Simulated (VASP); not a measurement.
# PtS2 in VASP: single point with PBE+D3(BJ)

Aim: the single point of PtS2 with PBE+D3(BJ).

Program: VASP 6.6.1. These are calculated values, not measurements. Logs are shortened: lines on timing, memory, paths and dates and some standing lists are left out, and cuts for length are marked.

**1. The cell of the first run**

The cell holds a slab with vacuum, 3 atoms: a = 3.541 Å, b = 3.541 Å, c = 19.484 Å, α = 90.00°, β = 90.00°, γ = 120.00°.

**2. Single point, PBE+D3(BJ)**

The input, INCAR:

```
PREC = Accurate
ENCUT = 400
EDIFF = 1E-6
ISMEAR = 0
SIGMA = 0.05
LREAL = F
LASPH = T
NELM = 120
ALGO = Normal
ISIF = 2
LWAVE = F
LCHARG = F
LDIPOL = T
IDIPOL = 3
DIPOL = 0.5 0.5 0.269
GGA = PE
IVDW = 12
NBANDS = 18
GGA_COMPAT = F
NELMDL = -8
```

The input, KPOINTS:

```
regular mesh
0
Gamma
  9 9 1
```

The input, POSCAR:

```
PtS2
1.0
    3.5413053603      0.0000000000      0.0000000000
   -1.7706526802      3.0668604046      0.0000000000
    0.0000000000      0.0000000000     19.4838776832
Pt S
1 2
Direct
    0.0000000000      0.0000000000      0.2690398147
    0.3333333333      0.6666666667      0.3327816869
    0.6666666667      0.3333333333      0.2052979425
```

Potentials or basis: VASP PAW PBE potentials, release 64 (Pt, S).

The run is started by

```sh
$ cat potpaw_PBE.64/Pt/POTCAR potpaw_PBE.64/S/POTCAR > POTCAR
$ mpirun -np 1 vasp_std > vasp.out
```

OUTCAR:

```text
PREC = Accurate
   ENCUT = 400
   EDIFF = 1E-6
   ISMEAR = 0
   LREAL = F
   LASPH = T
   NELM = 120
   ISIF = 2
   GGA = PE
   IVDW = 12
   NELMDL = -8
 IVDW          = 12

 ion  position               nearest neighbor table
   1  0.000  0.000  0.269-   2 2.39   3 2.39   3 2.39   2 2.39   3 2.39   2 2.39
   2  0.333  0.667  0.333-   1 2.39   1 2.39   1 2.39
   3  0.667  0.333  0.205-   1 2.39   1 2.39   1 2.39

  LATTYP: Found a hexagonal cell.
 ALAT       =     3.5413053603
 C/A-ratio  =     5.5018914499

  Lattice vectors:

 A1 = (   3.5413053603,   0.0000000000,   0.0000000000)
 A2 = (  -1.7706526802,   3.0668604046,   0.0000000000)
 A3 = (   0.0000000000,   0.0000000000,  19.4838776832)

Analysis of symmetry for initial positions (statically):
=====================================================================
 Subroutine PRICEL returns:
 Original cell was already a primitive cell.

 Routine SETGRP: Setting up the symmetry group for a
 hexagonal supercell.

 Subroutine GETGRP returns: Found 12 space group operations
 (whereof  6 operations were pure point group operations)
 out of a pool of 24 trial point group operations.

The static configuration has the point symmetry C_3v.
 The point group associated with its full space group is D_3d.

Analysis of symmetry for dynamics (positions and initial velocities):
=====================================================================
 Subroutine PRICEL returns:
 Original cell was already a primitive cell.

 Routine SETGRP: Setting up the symmetry group for a
 hexagonal supercell.

 Subroutine GETGRP returns: Found 12 space group operations
 (whereof  6 operations were pure point group operations)
 out of a pool of 24 trial point group operations.

The dynamic configuration has the point symmetry C_3v.
 The point group associated with its full space group is D_3d.

 Subroutine INISYM returns: Found 12 space group operations
 (whereof  6 operations are pure point group operations),
 and found     1 'primitive' translations

----------------------------------------------------------------------------------------

                                     Primitive cell

  volume of cell :     211.6083

  direct lattice vectors                    reciprocal lattice vectors
     3.541305360  0.000000000  0.000000000     0.282381749  0.163033179  0.000000000
    -1.770652680  3.066860405  0.000000000     0.000000000  0.326066357  0.000000000
     0.000000000  0.000000000 19.483877683     0.000000000  0.000000000  0.051324486

  length of vectors
     3.541305360  3.541305360 19.483877683     0.326066357  0.326066357  0.051324486

  position of ions in fractional coordinates (direct lattice)
     0.000000000  0.000000000  0.269039815
     0.333333333  0.666666667  0.332781687
     0.666666667  0.333333333  0.205297943

  ion indices of the primitive-cell ions
   primitive index   ion index
                 1           1
                 2           2
                 3           3

----------------------------------------------------------------------------------------

 KPOINTS: regular mesh

Automatic generation of k-mesh.
 Grid dimensions read from file:
 generate k-points for:    9    9    1

 Generating k-lattice:

  Cartesian coordinates                     Fractional coordinates (reciprocal lattice)
     0.031375750  0.018114798  0.000000000     0.111111111  0.000000000  0.000000000
     0.000000000  0.036229595  0.000000000     0.000000000  0.111111111  0.000000000
     0.000000000  0.000000000  0.051324486     0.000000000  0.000000000  1.000000000

  Length of vectors
     0.036229595  0.036229595  0.051324486

  Shift w.r.t. Gamma in fractional coordinates (k-lattice)
     0.000000000  0.000000000  0.000000000

 Subroutine IBZKPT returns following result:
 ===========================================

 Found     12 irreducible k-points:

 Following reciprocal coordinates:
            Coordinates               Weight
  0.000000  0.000000  0.000000      1.000000
  0.111111 -0.000000  0.000000      6.000000
  0.222222 -0.000000  0.000000      6.000000
  0.333333  0.000000  0.000000      6.000000
  0.444444 -0.000000  0.000000      6.000000
  0.111111  0.111111  0.000000      6.000000
  0.222222  0.111111  0.000000     12.000000
  0.333333  0.111111  0.000000     12.000000
  0.444444  0.111111  0.000000      6.000000
  0.222222  0.222222  0.000000      6.000000
  0.333333  0.222222  0.000000     12.000000
  0.333333  0.333333  0.000000      2.000000
   k-points           NKPTS =     12   k-points in BZ     NKDIM =     12   number of bands    NBANDS=     18
   number of dos      NEDOS =    301   number of ions     NIONS =      3
   total plane-waves  NPLWV =  73728
   dimension x,y,z NGX =    24 NGY =   24 NGZ =  128
   dimension x,y,z NGXF=    48 NGYF=   48 NGZF=  256
   ions per type =               1   2
   NGX,Y,Z   is equivalent  to a cutoff of  11.27, 11.27, 10.92 a.u.
   NGXF,Y,Z  is equivalent  to a cutoff of  22.53, 22.53, 21.84 a.u.
 SYSTEM =  unknown system
   PREC   = accura    normal or accurate (medium, high low for compatibility)
   ISTART =      0    job   : 0-new  1-cont  2-samecut
   ICHARG =      2    charge: 1-file 2-atom 10-const
   ISPIN  =      1    spin polarized calculation?
   LNONCOLLINEAR =      F non collinear calculations
   LSORBIT =      F    spin-orbit coupling
   LASPH  =      T    aspherical Exc in radial PAW
   ENCUT  =  400.0 eV  29.40 Ry    5.42 a.u.   5.77  5.77 31.77*2*pi/ulx,y,z
   NELM   =    120;   NELMIN=  2; NELMDL= -8     # of ELM steps
   EDIFF  = 0.1E-05   stopping-criterion for ELM
   LREAL  =      F    real-space projection
   EDIFFG = 0.1E-04   stopping-criterion for IOM
   NSW    =      0    number of steps for IOM
   IBRION =     -1    ionic relax: 0-MD 1-quasi-New 2-CG
   NFREE  =      0    steps in history (QN), initial steepest desc. (CG)
   ISIF   =      2    stress and relaxation
   ISYM   =      2    0-nonsym 1-usesym 2-fastsym
   POTIM  = 0.5000    time-step for ionic-motion
   TEBEG  =    0.0;   TEEND  =   0.0 temperature during run
   PSTRESS=    0.0 pullay stress
   NELECT =      22.0000    total number of electrons
   NUPDOWN=      -1.0000    fix difference up-down
   EMIN   =  10.00;   EMAX   =-10.00  energy-range for DOS
   EFERMI =   0.00;   METHOD = LEGACY
   ISMEAR =     0;   SIGMA  =   0.05  broadening in eV -4-tet -1-fermi 0-gaus
   EFERMI_NEDOS =   21; number of points for ismear=-14 and -15
   IALGO  =     38    algorithm
   IMIX   =      4    mixing-type and parameters
     AMIX     =   0.40;   BMIX     =  1.00
     AMIX_MAG =   1.60;   BMIX_MAG =  1.00
  volume/ion in A,a.u.               =      70.54       476.00
  Fermi-wavevector in a.u.,A,eV,Ry     =   0.769789  1.454689  8.062465  0.592574
  Thomas-Fermi vector in A             =   1.870853
   LORBIT       =      0    0 simple, 1 ext, 2 COOP (PROOUT), +10 PAW based schemes
   GGA     = PE    functional components
   LHFCALC =     F    Hartree Fock is set to
   AEXX    =    0.0000 exact exchange contribution
   IVDW    =    12    specifies the selected vdW correction
   LEPSILON=     F    determine dielectric tensor
   LRPA    =     F    only Hartree local field effects (RPA)
 non-spin polarized calculation
 Gauss-broadening in eV      SIGMA  =   0.05
  energy-cutoff  :      400.00
  volume of cell :      211.61
 maximum number of plane-waves:      3861
 NGX is ok and might be reduce to    24
   NGX = 11   NGY = 11   NGZ = 63

 number of electron      21.9999988 magnetization

 dipolmoment           0.000000      0.000000     -0.000025 electrons x Angstroem

 Free energy of the ion-electron system (eV)
  ---------------------------------------------------
  ext. energy  EPLUGINS =         0.00000000
  ---------------------------------------------------
  free energy    TOTEN  =       -15.45215644 eV

  energy without entropy =      -15.45215644  energy(sigma->0) =      -15.45215644

 E-fermi :  -2.9611     XC(G=0):  -3.4114

 val. band max:       -3.2025275641   @ k =   0.1111  -0.0000   0.0000
 cond. band min:      -1.3632208274   @ k =   0.2222  -0.0000   0.0000
 fundamental gap:      1.8393067367
 Fermi energy:        -2.9610795851

 k-point     1 :       0.0000    0.0000    0.0000
  band No.  band energies     occupation
      1     -17.2060      2.00000
      2     -15.0056      2.00000
      3      -8.7083      2.00000
      4      -8.7083      2.00000
      5      -8.4378      2.00000
      6      -6.0463      2.00000
[... 10 lines left out ...]
     17       3.2215      0.00000
     18       4.3309      0.00000

 k-point     2 :       0.1111   -0.0000    0.0000
  band No.  band energies     occupation
      1     -17.0517      2.00000
      2     -15.0376      2.00000
      3      -8.6973      2.00000
      4      -8.6137      2.00000
      5      -8.2949      2.00000
      6      -6.2906      2.00000
[... 10 lines left out ...]
     17       3.6808      0.00000
     18       4.4983      0.00000

 k-point     3 :       0.2222   -0.0000    0.0000
  band No.  band energies     occupation
      1     -16.6242      2.00000
      2     -15.1194      2.00000
      3      -8.6238      2.00000
      4      -8.3899      2.00000
      5      -7.9264      2.00000
      6      -7.0514      2.00000
[... 10 lines left out ...]
     17       4.1477      0.00000
     18       4.9981      0.00000

 k-point     4 :       0.3333    0.0000    0.0000
  band No.  band energies     occupation
      1     -16.0542      2.00000
      2     -15.2047      2.00000
      3      -8.7927      2.00000
      4      -8.2070      2.00000
      5      -7.8767      2.00000
      6      -7.1544      2.00000
[... 10 lines left out ...]
     17       4.7004      0.00000
     18       5.2108      0.00000

 k-point     5 :       0.4444   -0.0000    0.0000
  band No.  band energies     occupation
      1     -15.6399      2.00000
      2     -15.2155      2.00000
      3      -9.4361      2.00000
      4      -8.1572      2.00000
      5      -7.4413      2.00000
      6      -6.9052      2.00000
[... 10 lines left out ...]
     17       5.5648      0.00000
     18       6.3777      0.00000

 k-point     6 :       0.1111    0.1111    0.0000
  band No.  band energies     occupation
      1     -16.7598      2.00000
      2     -15.0949      2.00000
      3      -8.6359      2.00000
      4      -8.4665      2.00000
      5      -8.0407      2.00000
      6      -6.5815      2.00000
[... 10 lines left out ...]
     17       4.3044      0.00000
     18       4.5361      0.00000

 k-point     7 :       0.2222    0.1111    0.0000
  band No.  band energies     occupation
      1     -16.2519      2.00000
      2     -15.1815      2.00000
      3      -8.5252      2.00000
      4      -8.3413      2.00000
      5      -7.7770      2.00000
      6      -7.1906      2.00000
[... 10 lines left out ...]
     17       4.7573      0.00000
     18       5.3289      0.00000

 k-point     8 :       0.3333    0.1111    0.0000
  band No.  band energies     occupation
      1     -15.7287      2.00000
      2     -15.2384      2.00000
      3      -9.0361      2.00000
      4      -8.2473      2.00000
      5      -7.6045      2.00000
      6      -6.9289      2.00000
[... 10 lines left out ...]
     17       5.2416      0.00000
     18       5.9039      0.00000

 k-point     9 :       0.4444    0.1111    0.0000
  band No.  band energies     occupation
      1     -15.5269      2.00000
      2     -15.2168      2.00000
      3      -9.4055      2.00000
      4      -8.2246      2.00000
      5      -7.2477      2.00000
      6      -6.8830      2.00000
[... 10 lines left out ...]
     17       5.9682      0.00000
     18       6.1566      0.00000

 k-point    10 :       0.2222    0.2222    0.0000
  band No.  band energies     occupation
      1     -15.7639      2.00000
      2     -15.2496      2.00000
      3      -8.6478      2.00000
      4      -8.3158      2.00000
      5      -7.6788      2.00000
      6      -7.0003      2.00000
[... 10 lines left out ...]
     17       5.7122      0.00000
     18       5.9468      0.00000

 k-point    11 :       0.3333    0.2222    0.0000
  band No.  band energies     occupation
      1     -15.4162      2.00000
      2     -15.2664      2.00000
      3      -8.9580      2.00000
      4      -8.3081      2.00000
      5      -7.6666      2.00000
      6      -6.7649      2.00000
[... 10 lines left out ...]
     17       6.1112      0.00000
     18       6.5570      0.00000

 k-point    12 :       0.3333    0.3333    0.0000
  band No.  band energies     occupation
      1     -15.2811      2.00000
      2     -15.2811      2.00000
      3      -8.5323      2.00000
      4      -8.3371      2.00000
      5      -8.3371      2.00000
      6      -6.6314      2.00000
[... 10 lines left out ...]
     17       6.2884      0.00000
     18       6.3955      0.00000

------------------------ aborting loop because EDIFF is reached ----------------------------------------

 vacuum level on the upper side and lower side of the slab       (xc-potential included)        -0.296        -0.294

 Edisp (eV)   -0.82862

 E8    (eV) :    -0.3565

  FORCE on cell =-STRESS in cart. coord.  units (eV):
  Direction    XX          YY          ZZ          XY          YZ          ZX
  --------------------------------------------------------------------------------------
  -------------------------------------------------------------------------------------
  Total      -0.16550    -0.16550    -0.11081     0.00000     0.00000    -0.00000
  in kB      -1.25306    -1.25306    -0.83898     0.00000     0.00000    -0.00000
  external pressure =       -1.12 kB  Pullay stress =        0.00 kB

 VOLUME and BASIS-vectors are now :
 -----------------------------------------------------------------------------
  energy-cutoff  :      400.00
  volume of cell :      211.61
      direct lattice vectors                 reciprocal lattice vectors
     3.541305360  0.000000000  0.000000000     0.282381749  0.163033179  0.000000000
    -1.770652680  3.066860405  0.000000000     0.000000000  0.326066357  0.000000000
     0.000000000  0.000000000 19.483877683     0.000000000  0.000000000  0.051324486

 POSITION                                       TOTAL-FORCE (eV/Angst)
 -----------------------------------------------------------------------------------
      0.00000      0.00000      5.24194        -0.000000      0.000000     -0.000000
     -0.00000      2.04457      6.48388        -0.000000     -0.000000     -0.039690
      1.77065      1.02229      4.00000         0.000000      0.000000      0.039690
 -----------------------------------------------------------------------------------
    total drift:                                0.000000      0.000000     -0.000448

  FREE ENERGIE OF THE ION-ELECTRON SYSTEM (eV)
  ---------------------------------------------------
  free  energy   TOTEN  =       -16.2807812894 eV

  energy  without entropy=      -16.2807812894  energy(sigma->0) =      -16.28078129

 vacuum level on the upper side and lower side of the slab         2.914         2.914
```

It took 52 s on 1 thread of Intel Xeon 8481C, shared host; peak memory 0.26 GiB.

What came out:

* Free energy: -16.2808 eV
* Largest force: 0.040 eV/Å
* Band gap on the k mesh: 1.84 eV (least direct gap 1.92 eV)
* Dispersion energy per atom: -0.276 eV

Forces on the atoms (eV/Å):
```
Pt   0.000  0.000  0.000
S    0.000  0.000 -0.040
S    0.000  0.000  0.040
```

Caveat: spin-orbit coupling is left out, which moves the levels of the heavy elements.
